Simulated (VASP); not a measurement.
Write the native input for VASP 6.6.1 that does the following.

```
Task                   : single point
Functional             : PBE
Potentials or basis    : VASP PAW PBE potentials, release 64 (Cu, O)
Cutoff                 : 520 eV
k mesh                 : 16 × 16 × 8
Occupations            : gaussian, width 0.1 eV
Spin                   : no spin polarisation
Dipole correction      : no
Further INCAR settings : ALGO = Normal; EDIFF = 1e-06; NBANDS = 25
```

The structure of CuO lies in POSCAR:

```
CuO
1.0
    2.0814198400     -2.0824190007      0.1629647970
    2.0814198400      2.0824190007      0.1629647970
   -0.4035310936      0.0000000000      5.1352739944
Cu O
2 2
Direct
    0.0000000000      0.5000000000      0.0000000000
    0.5000000000      0.0000000000      0.5000000000
    0.5000828542      0.4999171458      0.2500000000
    0.4999171458      0.5000828542      0.7500000000
```

One way to write it, as run:

INCAR

```
ALGO = Normal
EDIFF = 1E-6
ENCUT = 520
GGA = PE
ISIF = 2
ISMEAR = 0
LASPH = T
LCHARG = F
LREAL = F
LWAVE = F
NBANDS = 25
NELM = 80
PREC = Accurate
SIGMA = 0.1
```

KPOINTS

```
k-points
0
Gamma
  16 16 8
```

Potentials or basis: VASP PAW PBE potentials, release 64 (Cu, O).

The run is started by

```sh
$ cat potpaw_PBE.64/Cu/POTCAR potpaw_PBE.64/O/POTCAR > POTCAR
$ mpirun -np 1 vasp_std > vasp.out
```

It gave:

```yaml
Pressure: 0.7 GPa
Band_gap_on_the_k_mesh: zero (bands 17 and 18 overlap by 1.18 eV)
```

Caveat: semilocal functionals often make such compounds metallic where correlation or magnetic order opens a gap, which also shifts bond lengths.

Run time: 7.8 min on 1 thread of Intel(R) Xeon(R) Platinum 8259CL CPU @ 2.50GHz (Skylake/Cascade Lake), with other jobs on the host, peak memory 0.57 GiB.
